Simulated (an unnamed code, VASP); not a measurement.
Two plane-wave programs on MgSe

The input POSCAR:

```
MgSe
1.0
    0.0000000000      2.7255000000      2.7255000000
    2.7255000000      0.0000000000      2.7255000000
    2.7255000000      2.7255000000      0.0000000000
Mg Se
1 1
Direct
    0.0000000000      0.0000000000      0.0000000000
    0.5275178866      0.5275178866      0.4724821134
```

Contents of INCAR.step1:

```
SYSTEM = MgSe
ALGO = Normal
EDIFF = 1E-5
ENCUT = 660
GGA = PE
GGA_COMPAT = .False.
ISMEAR = 0
LASPH = .True.
LCHARG = .False.
LREAL = .False.
LWAVE = .True.
NBANDS = 11
NELM = 120
PREC = Accurate
SIGMA = 0.05
```

File INCAR.step2:

```
SYSTEM = MgSe
ALGO = Normal
EDIFF = 1E-6
ENCUT = 660
GGA_COMPAT = .False.
ISIF = 2
ISMEAR = 0
ISTART = 1
LASPH = .True.
LCHARG = .False.
LMIXTAU = .True.
LREAL = .False.
LWAVE = .False.
METAGGA = R2SCAN
NBANDS = 11
NELM = 120
PREC = Accurate
SIGMA = 0.05
```

Contents of KPOINTS:

```
k-points
0
Gamma
  8 8 8
  0 0 0
```

Input for the unnamed code:

```yaml
crystal:
  lattice:
    - [0.0, 2.7255, 2.7255]
    - [2.7255, 0.0, 2.7255]
    - [2.7255, 2.7255, 0.0]
  atoms:
    - { symbol: Mg, position: [0.0, 0.0, 0.0] }
    - { symbol: Se, position: [0.5275178866, 0.5275178866, 0.4724821134] }
basis:
  ecutwfc: 500
kpoints:
  mp_grid: { grid: [8, 8, 8] }
hamiltonian:
  xc: r2scan
scf:
  occupations: { method: gaussian, width: 0.05 }
output:
  forces: true
  stress: true
  eigenvalues: true
```

Change from the starting cell: all Se atoms moved -0.150 Å, as atom 2 towards its neighbour atom 1 (Mg) at 2.725 Å.

Alike in both runs: task single point; functional r2SCAN; k mesh 8 × 8 × 8; occupations gaussian, width 0.05 eV; no spin polarisation.

|  | VASP | unnamed code |
| --- | --- | --- |
| version | VASP 6.6.1 | unnamed code |
| potentials or method | VASP PAW PBE potentials, release 64 (Mg, Se), cutoff 660 eV | scalar-relativistic, plane waves, PAW |
| valence electrons in the cell | 8 | 26 |

The unnamed code gave:

```
gap on the k mesh at the Fermi level (eV)                     : 2.51
least direct gap on the mesh (eV)                             : 3.52
pressure (GPa)                                                : 1.4
traceless stress, the component that is largest in VASP (GPa) : 1.54
rms of the force components (eV/Å)                            : 0.241
```

Which values does VASP return?

gap on the k mesh at the Fermi level (eV): 2.47; least direct gap on the mesh (eV): 3.49; pressure (GPa): 1.1; traceless stress, the component that is largest in VASP (GPa): 1.55; rms of the force components (eV/Å): 0.237.

VASP's potentials were made for PBE, not for r2SCAN. Atom by atom the forces differ by 0.003 eV/Å (rms over components). The functional is the same, so the differences come from potentials, cutoffs and numerics. VASP's potentials hold 8 valence electrons a cell and the unnamed code's 26, so a difference there can come from the potentials and not from the codes.

Cost of the runs:

- unnamed code: 6.8 s of wall time on 1 thread of an Arm Neoverse V2, started by `dft run input.yaml --threads 1 --pin off --max-ram 2560MiB --backend cpu --events-out ev --progress --plain --runs-dir out`.

Each run was timed once on a host shared with other jobs, which can slow it. A time includes anything else that the run computed. The unnamed code was a development build. These times show the scale of the cost.
